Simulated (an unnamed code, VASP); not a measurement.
# Ge: VASP beside the unnamed code

```
Ge
1.0
     1.48805   -2.59469    0.00000
     1.48805    2.59469    0.00000
     0.00000    0.00000    4.72760
Ge
2
Direct
  0.62095 0.16521 0.20241
  0.33345 0.66655 0.75000
```

Alike in both runs: task single point; functional PBEsol; dispersion D3(BJ); k mesh 18 × 18 × 10; occupations gaussian, width 0.15 eV; no spin polarisation.

```csv
,VASP,unnamed code
version,VASP 6.6.1,unnamed code
potentials or method,"VASP PAW PBE potentials, release 64 (Ge_d)","scalar-relativistic, plane waves, PAW"
plane-wave cutoff (eV),520,420
valence electrons in the cell,28,28
```

The unnamed code gave:

```
gap on the k mesh at the Fermi level (eV)                     : none
pressure (GPa)                                                : -0.1
traceless stress, the component that is largest in VASP (GPa) : 3.61
rms of the force components (eV/Å)                            : 0.575
```

Task: Which values does VASP return?

Result: gap on the k mesh at the Fermi level (eV): none; pressure (GPa): -0.1; traceless stress, the component that is largest in VASP (GPa): 3.59; rms of the force components (eV/Å): 0.577.

VASP's potentials were made for PBE, not for PBEsol. Atom by atom the forces differ by 0.003 eV/Å (rms over components). A gap of «none» marks a metal or a gap that the smearing closes.

Time and hardware:

- unnamed code: 47 s of wall time on 1 thread of an Arm Neoverse V1, started by `dft run input.yaml --threads 1 --pin off --max-ram 2560MiB --backend cpu --events-out ev --progress --plain --runs-dir out`.

Each run was timed once on a shared host, so it is rough. A run may also have computed things that aren't shown. The unnamed code was a development build.
